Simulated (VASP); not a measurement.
Here is a VASP 6.6.1 calculation.

File INCAR:

```
SYSTEM = Al3Pd
ALGO = Normal
EDIFF = 1E-7
EDIFFG = -0.01
ENCUT = 500
GGA = PE
GGA_COMPAT = .FALSE.
IBRION = 2
ISIF = 3
ISMEAR = 0
LASPH = .TRUE.
LCHARG = .FALSE.
LREAL = .FALSE.
LWAVE = .FALSE.
NELM = 120
NELMIN = 4
NSW = 100
PREC = Accurate
SIGMA = 0.1
```

File KPOINTS:

```
k-points
0
G
  12 12 12
  0 0 0
```

File POSCAR:

```
Al3Pd
1.0
    0.0000000000      3.1607579535      3.1607579535
    3.1607579535      0.0000000000      3.1607579535
    3.1607579535      3.1607579535      0.0000000000
Al Pd
3 1
Direct
    0.2500000000      0.2500000000      0.2500000000
    0.7500000000      0.7500000000      0.7500000000
    0.5000000000      0.5000000000      0.5000000000
    0.0000000000      0.0000000000      0.0000000000
```

Potentials or basis: VASP PAW PBE potentials, release 64 (Al, Pd).

Run with:

```sh
$ cat potpaw_PBE.64/Al/POTCAR potpaw_PBE.64/Pd/POTCAR > POTCAR
$ mpirun -np 1 vasp_std > vasp.out
```

Task: What does it give for the relaxed cell?

Result: a = 4.466 Å, b = 4.466 Å, c = 4.466 Å, α = 60.00°, β = 60.00°, γ = 60.00°.

Task: Predict the space group after relaxing (to 0.1 Å).

Result: Fm-3m (No. 225).

Final structure:
```
CELL_PARAMETERS angstrom
0.00000 3.15815 3.15815
3.15815 0.00000 3.15815
3.15815 3.15815 0.00000
ATOMIC_POSITIONS crystal
Al 0.25000 0.25000 0.25000
Al 0.75000 0.75000 0.75000
Al 0.50000 0.50000 0.50000
Pd 0.00000 0.00000 0.00000
```

Time and hardware: the PBE cell relaxation behind this (4 atoms in its input) took 2.5 min on one MPI rank of Intel Xeon (Emerald Rapids). The host was shared with other jobs, which can slow a run.
